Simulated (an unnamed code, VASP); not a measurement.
## CuAu in VASP and in the unnamed code

Contents of POSCAR:

```
CuAu
1.0
    2.8107494552      0.0000000000      0.0000000000
    0.0000000000      2.8107494552      0.0000000000
    0.0000000000      0.0000000000      3.6850000000
Au Cu
1 1
Direct
    0.0000000000      0.0000000000      0.0000000000
    0.5000000000      0.5000000000      0.5000000000
```

Contents of INCAR.step1:

```
SYSTEM = CuAu
PREC = Accurate
ENCUT = 520
EDIFF = 1E-5
ISMEAR = -1
SIGMA = 0.05
LREAL = .False.
LASPH = .True.
NELM = 60
ALGO = Normal
ISIF = 2
LWAVE = .True.
LCHARG = .False.
GGA = PE
NBANDS = 18
```

File INCAR.step2:

```
SYSTEM = CuAu
PREC = Accurate
ENCUT = 520
EDIFF = 1E-6
ISMEAR = -1
SIGMA = 0.05
LREAL = .False.
LASPH = .True.
NELM = 60
ALGO = Normal
ISIF = 2
LWAVE = .False.
LCHARG = .False.
GGA = PE
LHFCALC = .True.
AEXX = 1.0
ALDAC = 0.0
AGGAC = 0.0
PRECFOCK = Normal
ISTART = 1
NBANDS = 18
```

Contents of KPOINTS:

```
regular mesh
0
Gamma
  5 5 4
  0 0 0
```

The input input:

```
crystal:
  lattice:
    - [2.8107494552, 0.0, 0.0]
    - [0.0, 2.8107494552, 0.0]
    - [0.0, 0.0, 3.685]
  atoms:
    - { symbol: Au, position: [0.0, 0.0, 0.0] }
    - { symbol: Cu, position: [0.5, 0.5, 0.5] }
hamiltonian:
  xc: hf
  pseudopotentials: { kind: paw }
kpoints:
  mp_grid: { grid: [5, 5, 4] }
scf:
  occupations: { method: fermi_dirac, width: 0.05 }
output:
  forces: true
  stress: true
  eigenvalues: true
```

Alike in both runs: task single point; functional HF; k mesh 5 × 5 × 4; occupations fermi-dirac, width 0.05 eV; no spin polarisation.

|  | VASP | unnamed code |
| --- | --- | --- |
| version | VASP 6.6.1 | unnamed code |
| potentials or method | VASP PAW PBE potentials, release 64 (Au, Cu) | unnamed-code PAW |
| plane-wave cutoff (eV) | 520 | 420 |
| valence electrons in the cell | 22 | 38 |

VASP gave:

| Property | Result |
| --- | --- |
| gap on the k mesh at the Fermi level (eV) | none |
| pressure (GPa) | 19.6 |
| traceless stress, the component that is largest in VASP (GPa) | -0.09 |

Task: Which values does the unnamed code return?

Result: gap on the k mesh at the Fermi level (eV): none; pressure (GPa): 20.2; traceless stress, the component that is largest in VASP (GPa): -0.07.

VASP's potentials were made for PBE, not for HF. A gap of «none» marks a metal or a gap that the smearing closes. VASP's potentials hold 22 valence electrons a cell and the unnamed code's 38, so a difference there can come from the potentials and not from the codes.

The k mesh is coarse, so the values compare programs but aren't converged. Neither program's run includes spin-orbit coupling. Noted on the unnamed code's run: Pulay correction over one GPa.

Run times:

|  | VASP | unnamed code |
| --- | --- | --- |
| wall time | not given | 20 s |
| run on | 1 core | 2 threads |
| processor | virtual AMD Turin | AMD EPYC 7R13 (Zen 3) |
| GPUs | none | 1 NVIDIA H100 GPU |
| launch command | `mpirun -np 1 vasp_std > vasp.out` | not recorded |

Each run was timed once on a host shared with other jobs, which can slow it. A run may also have computed things that aren't shown. The unnamed code was a development build. These times show the scale of the cost.
